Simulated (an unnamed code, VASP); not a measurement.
**One calculation of KZnF3, two programs**

The input INCAR:

```
SYSTEM = KZnF3
ALGO = Normal
EDIFF = 1E-7
EDIFFG = -0.08
ENCUT = 600
GGA = PE
GGA_COMPAT = .False.
IBRION = 2
ISIF = 3
ISMEAR = 0
LASPH = .True.
LCHARG = .False.
LREAL = .False.
LWAVE = .False.
NELM = 120
NELMIN = 4
NSW = 36
PREC = Accurate
SIGMA = 0.15
```

Contents of KPOINTS:

```
k-points
0
Gamma
  3 3 3
  0 0 0
```

Contents of POSCAR:

```
KZnF3
1.0
    4.3874591300      0.0000000000      0.0000000000
    0.0005224300      4.3892548900      0.0000000000
    0.0033492200      0.0003105600      4.3899147300
K Zn F
1 1 3
Direct
    0.9913719900      0.0026250000      0.0059500000
    0.4875020100      0.5019890100      0.5049129700
    0.4856340000      0.9998360300      0.5026570000
    0.9872869800      0.4954040100      0.4948599900
    0.4882049900      0.5001469900      0.0016240000
```

Input for the unnamed code:

```yaml
crystal:
  lattice:
    - [4.38745913, 0.0, 0.0]
    - [0.00052243, 4.38925489, 0.0]
    - [0.00334922, 0.00031056, 4.38991473]
  atoms:
    - { symbol: K, position: [0.99137199, 0.002625, 0.00595] }
    - { symbol: Zn, position: [0.48750201, 0.50198901, 0.50491297] }
    - { symbol: F, position: [0.485634, 0.99983603, 0.502657] }
    - { symbol: F, position: [0.98728698, 0.49540401, 0.49485999] }
    - { symbol: F, position: [0.48820499, 0.50014699, 0.001624] }
basis:
  ecutwfc: 420
kpoints:
  mp_grid: { grid: [3, 3, 3] }
hamiltonian:
  xc: pbe
scf:
  occupations: { method: gaussian, width: 0.15 }
  lower_state_search: "off"
output:
  forces: true
  stress: true
  eigenvalues: true
relax:
  adjacent_minimum: "off"
  f_tol: 0.08
  max_steps: 16
  cell: { stress_tol: 0.8 }
```

Change from the starting cell: species swapped into the BaHfS3 type (P1, No. 1).

Alike in both runs: task relaxation of cell and atoms; functional PBE; k mesh 3 × 3 × 3; occupations gaussian, width 0.15 eV; no spin polarisation.

|  | VASP | unnamed code |
| --- | --- | --- |
| version | VASP 6.6.1 | unnamed code |
| potentials or method | VASP PAW PBE potentials, release 64 (K_sv, Zn, F), cutoff 600 eV | scalar-relativistic, plane waves, PAW |
| valence electrons in the cell | 42 | 42 |

The unnamed code gave:

```
gap on the k mesh at the Fermi level, each at its own relaxed structure (eV) : 4.17
relaxed volume (Å³/atom)                                                     : 14.19
relaxed length of the cell vector where the two differ most in proportion (Å)              : 4.140
```

Problem. What did VASP give for the same quantities?

Solution. gap on the k mesh at the Fermi level, each at its own relaxed structure (eV): 4.14; relaxed volume (Å³/atom): 14.08; relaxed length of the cell vector where the two differ most in proportion (Å): 4.127.

The k mesh is coarse, so the values compare programs but aren't converged. Noted on VASP's run: the volume moved by over 15 %.

Time and hardware:

|  | unnamed code | VASP |
| --- | --- | --- |
| wall time | 26 s | not given |
| run on | 1 thread | 1 core |
| processor | Intel Xeon Platinum 8259CL (Skylake/Cascade Lake) | Intel Xeon 8259CL |
| launch command | `dft run input.yaml --threads 1 --pin off --max-ram 2560MiB --backend cpu --events-out ev --progress --plain --runs-dir out` | `mpirun -np 1 vasp_std > vasp.out` |

Each time is that of a single run on a shared host, so it is rough. The unnamed code's time covers its whole relaxation, of 5 steps. The unnamed code was a development build.
